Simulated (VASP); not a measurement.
# LaTaO (P4/nmm) in VASP: relaxation of cell and atoms with PBE

Aim: the relaxation of cell and atoms of LaTaO with PBE.

Everything below comes from runs of VASP 6.6.1. Logs are shortened: lines on timing, memory, paths and dates and some standing lists are left out, and cuts for length are marked.

## Step 1: The cell of the first run

It takes space group P4/nmm (No. 129, tetragonal). Conventional cell: a = 4.115 Å, b = 4.115 Å, c = 5.864 Å, α = 90.00°, β = 90.00°, γ = 90.00°. Within 3.2 Å of La (site symmetry 4mm) lie 4 Ta at 2.41 Å and 4 O at 2.66 Å. Ta (site symmetry -4m2) has 4 La at 2.41 Å and 4 Ta at 2.91 Å and 2 O at 2.93 Å within 3.2 Å. Within 3.5 Å of O (site symmetry -4m2) lie 4 La at 2.66 Å and 4 O at 2.91 Å and 2 Ta at 2.93 Å.

The cell was generated, and may not be a known phase.

## Step 2: Relaxation of cell and atoms, PBE

Contents of INCAR:

```
SYSTEM = LaTaO
ALGO = Normal ; EDIFF = 1E-7
EDIFFG = -0.04 ; ENCUT = 700
GGA = PE ; GGA_COMPAT = .False.
IBRION = 2 ; ISIF = 3
ISMEAR = 0 ; LASPH = .True.
LCHARG = .False. ; LMAXMIX = 6
LREAL = .False. ; LWAVE = .False.
NELM = 200 ; NELMIN = 4
NSW = 90 ; PREC = Accurate
SIGMA = 0.1
```

Contents of KPOINTS:

```
k-points
0
Gamma
  4 4 4
  0 0 0
```

Contents of POSCAR:

```
LaTaO
1.0
    4.1149274600      0.0000000000      0.0000000000
    0.0000000000      4.1149274600      0.0000000000
    0.0000000000      0.0000000000      5.8639137500
La Ta O
2 2 2
Direct
    0.0000000000      0.5000000000      0.7134095400
    0.5000000000      0.0000000000      0.2865904600
    0.0000000000      0.0000000000      0.5000000000
    0.5000000000      0.5000000000      0.5000000000
    0.0000000000      0.0000000000      0.0000000000
    0.5000000000      0.5000000000      0.0000000000
```

Potentials or basis: VASP PAW PBE potentials, release 64 (La, Ta_sv_GW, O).

The run is started by

```
> cat potpaw_PBE.64/La/POTCAR potpaw_PBE.64/Ta_sv_GW/POTCAR potpaw_PBE.64/O/POTCAR > POTCAR
> mpirun -np 1 vasp_std > vasp.out
```

OUTCAR:

```text
SYSTEM = LaTaO
   EDIFF = 1E-7
   EDIFFG = -0.04
   ENCUT = 700
   GGA = PE
   IBRION = 2
   ISIF = 3
   ISMEAR = 0
   LASPH = .True.
   LREAL = .False.
   NELM = 200
   NELMIN = 4
   NSW = 90
   PREC = Accurate

 ion  position               nearest neighbor table
   1  0.000  0.500  0.713-   3 2.41   4 2.41   3 2.41   4 2.41   5 2.66   5 2.66   6 2.66   6 2.66

   2  0.500  0.000  0.287-   3 2.41   4 2.41   4 2.41   3 2.41   5 2.66   6 2.66   6 2.66   5 2.66

   3  0.000  0.000  0.500-   1 2.41   2 2.41   1 2.41   2 2.41   4 2.91   4 2.91   4 2.91   4 2.91

   4  0.500  0.500  0.500-   1 2.41   2 2.41   2 2.41   1 2.41   3 2.91   3 2.91   3 2.91   3 2.91

   5  0.000  0.000  0.000-   1 2.66   2 2.66   1 2.66   2 2.66
   6  0.500  0.500  0.000-   1 2.66   2 2.66   2 2.66   1 2.66

  LATTYP: Found a simple tetragonal cell.
 ALAT       =     4.1149274600
 C/A-ratio  =     1.4250345375

  Lattice vectors:

 A1 = (   4.1149274600,   0.0000000000,   0.0000000000)
 A2 = (   0.0000000000,   4.1149274600,   0.0000000000)
 A3 = (   0.0000000000,   0.0000000000,   5.8639137500)

Analysis of symmetry for initial positions (statically):
=====================================================================
 Subroutine PRICEL returns:
 Original cell was already a primitive cell.

 Routine SETGRP: Setting up the symmetry group for a
 simple tetragonal supercell.

 Subroutine GETGRP returns: Found 16 space group operations
 (whereof  8 operations were pure point group operations)
 out of a pool of 16 trial point group operations.

The static configuration has the point symmetry D_2d.
 The point group associated with its full space group is D_4h.

Analysis of symmetry for dynamics (positions and initial velocities):
=====================================================================
 Subroutine PRICEL returns:
 Original cell was already a primitive cell.

 Routine SETGRP: Setting up the symmetry group for a
 simple tetragonal supercell.

 Subroutine GETGRP returns: Found 16 space group operations
 (whereof  8 operations were pure point group operations)
 out of a pool of 16 trial point group operations.

The dynamic configuration has the point symmetry D_2d.
 The point group associated with its full space group is D_4h.

 Subroutine INISYM returns: Found 16 space group operations
 (whereof  8 operations are pure point group operations),
 and found     1 'primitive' translations

[... 89 lines left out ...]
   ISPIN  =      1    spin polarized calculation?
   LNONCOLLINEAR =      F non collinear calculations
   LSORBIT =      F    spin-orbit coupling
   LASPH  =      T    aspherical Exc in radial PAW
   ENCUT  =  700.0 eV  51.45 Ry    7.17 a.u.   8.88  8.88 12.65*2*pi/ulx,y,z
   NELM   =    200;   NELMIN=  4; NELMDL= -5     # of ELM steps
   EDIFF  = 0.1E-06   stopping-criterion for ELM
   LREAL  =      F    real-space projection
   EDIFFG = -.4E-01   stopping-criterion for IOM
   NSW    =     90    number of steps for IOM
   IBRION =      2    ionic relax: 0-MD 1-quasi-New 2-CG
   NFREE  =      1    steps in history (QN), initial steepest desc. (CG)
   ISIF   =      3    stress and relaxation
   ISYM   =      2    0-nonsym 1-usesym 2-fastsym
   POTIM  = 0.5000    time-step for ionic-motion
   TEBEG  =    0.0;   TEEND  =   0.0 temperature during run
   PSTRESS=    0.0 pullay stress
   NELECT =      60.0000    total number of electrons
   NUPDOWN=      -1.0000    fix difference up-down
   EMIN   =  10.00;   EMAX   =-10.00  energy-range for DOS
   EFERMI =   0.00;   METHOD = LEGACY
   ISMEAR =     0;   SIGMA  =   0.10  broadening in eV -4-tet -1-fermi 0-gaus
   EFERMI_NEDOS =   21; number of points for ismear=-14 and -15
   IALGO  =     38    algorithm
   IMIX   =      4    mixing-type and parameters
     AMIX     =   0.40;   BMIX     =  1.00
     AMIX_MAG =   1.60;   BMIX_MAG =  1.00
  volume/ion in A,a.u.               =      16.55       111.68
  Fermi-wavevector in a.u.,A,eV,Ry     =   1.384059  2.615492 26.063583  1.915619
  Thomas-Fermi vector in A             =   2.508599
   LORBIT       =      0    0 simple, 1 ext, 2 COOP (PROOUT), +10 PAW based schemes
   GGA     = PE    functional components
   LHFCALC =     F    Hartree Fock is set to
   AEXX    =    0.0000 exact exchange contribution
   IVDW    =     0    specifies the selected vdW correction
   LEPSILON=     F    determine dielectric tensor
   LRPA    =     F    only Hartree local field effects (RPA)
 conjugate gradient relaxation of ions
 non-spin polarized calculation
 Gauss-broadening in eV      SIGMA  =   0.10
  energy-cutoff  :      700.00
  volume of cell :       99.29
 maximum number of plane-waves:      4248
 NGX is ok and might be reduce to    36

--------------------------------------- Ionic step        1  -------------------------------------------

 number of electron      59.9999994 magnetization

 Free energy of the ion-electron system (eV)
  ---------------------------------------------------
  ext. energy  EPLUGINS =         0.00000000
  ---------------------------------------------------
  free energy    TOTEN  =       -40.29904532 eV

  energy without entropy =      -40.28217483  energy(sigma->0) =      -40.29061008

------------------------ aborting loop because EDIFF is reached ----------------------------------------

  FORCE on cell =-STRESS in cart. coord.  units (eV):
  Direction    XX          YY          ZZ          XY          YZ          ZX
  --------------------------------------------------------------------------------------
  -------------------------------------------------------------------------------------
  Total       29.9943552     29.9943552      6.6811195      0.0000000      0.0000000     -0.0000000
  in kB      483.9919872    483.9919872    107.8072280      0.0000000      0.0000000     -0.0000000
  external PRESSURE =     358.5970674 kB  Pullay stress =       0.0000000 kB
[... 1522 lines left out ...]
     35      13.1394      0.00000
     36      13.1394      0.00000

[... ionic steps 4 to 31 ...]

--------------------------------------- Ionic step       32  -------------------------------------------

 number of electron      59.9999995 magnetization

------------------------ aborting loop because EDIFF is reached ----------------------------------------
[... 75 lines left out ...]
--------------------------------------- Ionic step       34  -------------------------------------------

 number of electron      59.9999996 magnetization

 Free energy of the ion-electron system (eV)
  ---------------------------------------------------
  ext. energy  EPLUGINS =         0.00000000
  ---------------------------------------------------
  free energy    TOTEN  =       -56.57417991 eV

  energy without entropy =      -56.54992235  energy(sigma->0) =      -56.56205113

 E-fermi :   9.9942     XC(G=0): -11.4248

 val. band max:        9.9469804454   @ k =   0.2500   0.0000   0.0000
 cond. band min:      10.0234320273   @ k =   0.5000   0.0000   0.2500
 fundamental gap:      0.0764515818
 Fermi energy:         9.9942052520
[... 733 lines left out ...]
  FREE ENERGIE OF THE ION-ELECTRON SYSTEM (eV)
  ---------------------------------------------------
  free  energy   TOTEN  =       -56.5741799057 eV

  energy  without entropy=      -56.5499223494  energy(sigma->0) =      -56.56205113

 reached required accuracy - stopping structural energy minimisation
```

OSZICAR:

```text
N       E                     dE             d eps       ncg     rms          rms(c)
DAV:   1     0.111410880739E+04    0.11141E+04   -0.30729E+04  1392   0.332E+03
DAV:   2     0.230703325232E+03   -0.88341E+03   -0.85622E+03  1744   0.584E+02
DAV:   3     0.540305307165E+01   -0.22530E+03   -0.22022E+03  2028   0.353E+02
[... 571 lines left out ...]
DAV:   3    -0.565741896784E+02    0.41786E-05   -0.82877E-05  2160   0.746E-02    0.114E-01
DAV:   4    -0.565741812047E+02    0.84738E-05   -0.26532E-05  2232   0.430E-02    0.392E-02
DAV:   5    -0.565741799857E+02    0.12189E-05   -0.14298E-05  2312   0.227E-02    0.469E-02
DAV:   6    -0.565741798824E+02    0.10333E-06   -0.12646E-06  1944   0.824E-03    0.447E-02
DAV:   7    -0.565741799057E+02   -0.23354E-07   -0.46096E-08   832   0.235E-03
  34 F= -.56574180E+02 E0= -.56562051E+02  d E =-.215427E-03
```

Run time: 72 min. Hardware: 1 thread of AMD EPYC 7R43 (Zen 3), shared host; peak memory 0.37 GiB.

Results:

| Item | Value |
| --- | --- |
| Free energy | -56.5742 eV |
| Relaxed volume | 18.63 Å³/atom |
| Relaxed cell | a = 5.202 Å, b = 5.202 Å, c = 4.129 Å, α = 90.00°, β = 90.00°, γ = 90.00° |
| Space group after relaxing (to 0.1 Å) | P4/mmm (No. 123) |
| Energy gained by relaxing | 2712.5 meV/atom |
| Ionic steps | 34 |
| Pressure after relaxing | 0.1 GPa |
| Largest force after relaxing | 0.028 eV/Å |
| Band gap on the k mesh | zero (bands 30 and 31 overlap by 1.56 eV) |

Forces on the atoms (eV/Å):
```
La   0.000  0.000 -0.028
La   0.000  0.000  0.028
Ta   0.000  0.000  0.000
Ta   0.000  0.000  0.000
O    0.000  0.000  0.000
O    0.000  0.000  0.000
```

Stress tensor (GPa, compression positive):
```
0.20 0.00 0.00
0.00 0.20 0.00
0.00 0.00 0.03
```

The path:
```csv
step,energy change (eV),largest force (eV/Å),pressure (GPa),volume (Å³)
1,0.0000,12.7460,35.86,99.29
2,-7.7975,3.3974,-13.68,161.18
3,-7.8897,4.6089,-7.95,139.22
4,-8.0392,4.2361,-10.13,145.81
5,-10.9300,3.4222,-1.56,125.66
6,-11.2496,0.7189,21.30,107.10
7,-11.6059,2.2925,8.49,115.21
8,-11.6152,2.0065,10.45,113.72
9,-12.5105,0.1166,3.85,123.67
10,-12.5152,0.2009,3.22,124.62
11,-12.5575,0.4393,-5.97,133.05
12,-12.6171,0.1968,-2.28,129.27
13,-12.8088,0.6591,-3.15,126.87
14,-13.8600,1.7530,-4.56,118.56
15,-11.9703,1.2196,48.74,96.71
16,-14.2652,1.6970,-4.27,115.92
17,-15.6552,1.7100,5.31,106.99
18,-15.3193,1.5952,17.11,102.78
19,-15.6746,1.7212,7.41,106.02
20,-15.6620,1.7154,8.90,105.44
21,-15.9529,1.3256,-0.44,112.31
22,-15.9633,1.2352,-2.22,113.92
23,-16.0831,0.9980,-1.54,113.95
24,-16.1553,0.5773,0.43,113.94
25,-16.2233,0.2905,-1.01,114.51
26,-16.2453,0.0304,-2.17,115.05
27,-16.2713,0.0644,0.50,111.97
28,-16.2713,0.0603,0.40,112.08
29,-16.2741,0.0697,-0.30,112.07
30,-16.2745,0.0670,-0.11,112.07
31,-16.2745,0.0673,-0.13,112.07
32,-16.2749,0.0555,0.03,111.90
33,-16.2749,0.0410,0.21,111.70
34,-16.2751,0.0278,0.15,111.75
```

Final structure:
```
La Ta O
1.0
     5.20249    0.00000    0.00000
     0.00000    5.20249    0.00000
     0.00000    0.00000    4.12889
La Ta O
2 2 2
Direct
  0.00000 0.50000 0.00132
  0.50000 0.00000 0.99868
  0.00000 0.00000 0.50000
  0.50000 0.50000 0.50000
  0.00000 0.00000 0.00000
  0.50000 0.50000 0.00000
```

Levels at points of the mesh, in eV from the Fermi level:
```csv
k point,band 27,band 28,band 29,band 30,band 31,band 32,band 33,band 34
"(0.00, 0.00, 0.00)",-2.36,-2.19,-2.19,-0.33,-0.33,0.83,1.38,1.61
"(0.50, 0.00, 0.00)",-1.43,-1.43,-0.98,-0.98,-0.32,-0.32,-0.07,-0.07
"(0.50, 0.50, 0.00)",-1.15,-1.15,-0.53,-0.53,0.09,0.09,0.33,0.33
"(0.00, 0.00, 0.50)",-1.28,-1.28,-0.75,-0.43,1.03,1.29,1.29,1.70
"(0.50, 0.00, 0.50)",-1.53,-1.53,-0.13,-0.13,1.19,1.19,1.64,1.64
"(0.50, 0.50, 0.50)",-0.75,-0.75,1.03,1.03,1.21,1.21,2.20,2.20
```

Caveat: the k points lie up to 0.38 Å⁻¹ apart in the final cell, too coarse for converged energies and pressures of a metal; a cell axis changed by over 15 % at a fixed basis, so the end point is rough; spin-orbit coupling is left out, which moves the levels of the heavy elements.

The gap in the log of VASP goes by the Fermi energy; the results here count the filled bands.